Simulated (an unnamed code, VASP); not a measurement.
**Two plane-wave programs on KInGaC6N6**

The input INCAR:

```
  ALGO = Normal
  EDIFF = 1E-6
  EDIFFG = -0.01
  ENCUT = 600
  GGA = PE
  IBRION = 2
  ISIF = 3
  ISMEAR = 0
  LASPH = T
  LCHARG = F
  LREAL = Auto
  LWAVE = F
  NELM = 80
  NSW = 100
  PREC = Accurate
  SIGMA = 0.1
```

The input KPOINTS:

```
k-points
0
Gamma
  6 6 6
```

POSCAR

```
KInGaC6N6
1.0
    0.0000000000      5.5068938090      5.5068938090
    5.5068938090      0.0000000000      5.5068938090
    5.5068938090      5.5068938090      0.0000000000
K In Ga C N
1 1 1 6 6
Direct
    0.2500000000      0.2500000000      0.2500000000
    0.5000000000      0.5000000000      0.5000000000
    0.0000000000      0.0000000000      0.0000000000
    0.8073874516      0.1926125484      0.1926125484
    0.8073874516      0.1926125484      0.8073874516
    0.8073874516      0.8073874516      0.1926125484
    0.1926125484      0.8073874516      0.8073874516
    0.1926125484      0.8073874516      0.1926125484
    0.1926125484      0.1926125484      0.8073874516
    0.7006431763      0.2993568237      0.2993568237
    0.7006431763      0.2993568237      0.7006431763
    0.7006431763      0.7006431763      0.2993568237
    0.2993568237      0.7006431763      0.7006431763
    0.2993568237      0.7006431763      0.2993568237
    0.2993568237      0.2993568237      0.7006431763
```

Input for the unnamed code:

```yaml
crystal:
  lattice:
    - [0.0, 5.506893809, 5.506893809]
    - [5.506893809, 0.0, 5.506893809]
    - [5.506893809, 5.506893809, 0.0]
  atoms:
    - { symbol: K, position: [0.25, 0.25, 0.25] }
    - { symbol: In, position: [0.5, 0.5, 0.5] }
    - { symbol: Ga, position: [0.0, 0.0, 0.0] }
    - { symbol: C, position: [0.8073874516, 0.1926125484, 0.1926125484] }
    - { symbol: C, position: [0.8073874516, 0.1926125484, 0.8073874516] }
    - { symbol: C, position: [0.8073874516, 0.8073874516, 0.1926125484] }
    - { symbol: C, position: [0.1926125484, 0.8073874516, 0.8073874516] }
    - { symbol: C, position: [0.1926125484, 0.8073874516, 0.1926125484] }
    - { symbol: C, position: [0.1926125484, 0.1926125484, 0.8073874516] }
    - { symbol: "N", position: [0.7006431763, 0.2993568237, 0.2993568237] }
    - { symbol: "N", position: [0.7006431763, 0.2993568237, 0.7006431763] }
    - { symbol: "N", position: [0.7006431763, 0.7006431763, 0.2993568237] }
    - { symbol: "N", position: [0.2993568237, 0.7006431763, 0.7006431763] }
    - { symbol: "N", position: [0.2993568237, 0.7006431763, 0.2993568237] }
    - { symbol: "N", position: [0.2993568237, 0.2993568237, 0.7006431763] }
basis:
  ecutwfc: 420
kpoints:
  mp_grid: { grid: [6, 6, 6] }
hamiltonian:
  xc: pbe
scf:
  occupations: { method: gaussian, width: 0.1 }
output:
  forces: true
  stress: true
  eigenvalues: true
relax:
  adjacent_minimum: "off"
  f_tol: 0.01
  max_steps: 80
  cell: { stress_tol: 0.05 }
```

Alike in both runs: task relaxation of cell and atoms; functional PBE; k mesh 6 × 6 × 6; occupations gaussian, width 0.1 eV; no spin polarisation.

```csv
,VASP,unnamed code
version,VASP 6.6.1,unnamed code
potentials or method,"VASP PAW PBE potentials, release 64 (K_sv, In_d, Ga_d, C, N)","scalar-relativistic, plane waves, PAW"
plane-wave cutoff (eV),600,420
valence electrons in the cell,89,89
```

```tsv
	VASP	unnamed code	unnamed code less VASP
gap on the k mesh at the Fermi level, each at its own relaxed structure (eV)	none	none	-
relaxed volume (Å³/atom)	22.32	22.33	+0.009
relaxed length of the cell vector where the two differ most in proportion (Å)	7.794	7.795	+0.0010
```

A gap of «none» marks a metal or a gap that the smearing closes.

Noted on VASP's run: the standard files for N, O and F lose accuracy on very short bonds.

How long it took:

|  | unnamed code | VASP |
| --- | --- | --- |
| wall time | 98 s | not given |
| run on | 1 thread | 1 core |
| processor | Intel Xeon Platinum 8175M (Skylake/Cascade Lake) | Intel Xeon 6975P-C (Granite Rapids) |
| launch command | `dft run input.yaml --threads 1 --pin off --max-ram 2560MiB --backend cpu --events-out ev --progress --plain --runs-dir out` | `mpirun -np 1 vasp_std > vasp.out` |

Each run was timed once on a shared host, so it is rough. The unnamed code's time covers its whole relaxation, of 3 steps. The unnamed code was a development build.
